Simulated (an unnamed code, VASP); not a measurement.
**SiO2: VASP beside the unnamed code**

```
Si O
1.0
    -4.48078    4.48078    4.45849
     4.48078   -4.48078    4.45849
     4.43620    4.43620   -4.45849
Si O
6 12
Direct
  0.50142 0.74985 0.25159
  0.74985 0.50142 0.25159
  0.25010 0.75010 0.50000
  0.24983 0.49826 0.74841
  0.49826 0.24983 0.74841
  0.75010 0.25010 0.50000
  0.67531 0.38779 0.00000
  0.29258 0.61479 0.61434
  0.67824 0.00045 0.38566
  0.38779 0.67531 0.00000
  0.00045 0.67824 0.38566
  0.61479 0.29258 0.61434
  0.61708 0.61708 0.29796
  0.00046 0.38551 0.67844
  0.38551 0.00046 0.67844
  0.31912 0.31912 0.70204
  0.70707 0.32203 0.32156
  0.32203 0.70707 0.32156
```

Change from the starting cell: xy shear strain of -1 %, ions relaxed.

Alike in both runs: functional PBE; k mesh 4 × 4 × 4; occupations fermi-dirac, width 0.02 eV; no spin polarisation.

The unnamed code relaxed the structure, and its values are those at the end. VASP's run is a single point on that final structure, the one shown.

|  | VASP | unnamed code |
| --- | --- | --- |
| version | VASP 6.6.1 | unnamed code |
| potentials or method | VASP PAW PBE potentials, release 64 (Si, O) | plane-wave PAW, scalar-relativistic |
| plane-wave cutoff (eV) | 520 | 420 |
| valence electrons in the cell | 96 | 96 |

The unnamed code gave:

```
gap on the k mesh at the Fermi level (eV) : 5.62
pressure (GPa)                            : -0.3
rms of the force components (eV/Å)        : 0.007
```

Estimate VASP's values.

gap on the k mesh at the Fermi level (eV): 5.62; pressure (GPa): -0.3; rms of the force components (eV/Å): 0.004.

The unnamed code's warnings: stress scf threshold loose.

How long it took:

- unnamed code: 57 s of wall time on 1 thread of an AMD EPYC 9R14 (Zen 4), started by `dft run input.yaml --threads 1 --pin off --max-ram 3072MiB --backend cpu --events-out ev --progress --plain --runs-dir out`.

Each run was timed once on a shared host, so it is rough. The unnamed code's time covers its whole relaxation, of 4 steps. The unnamed code was a development build.
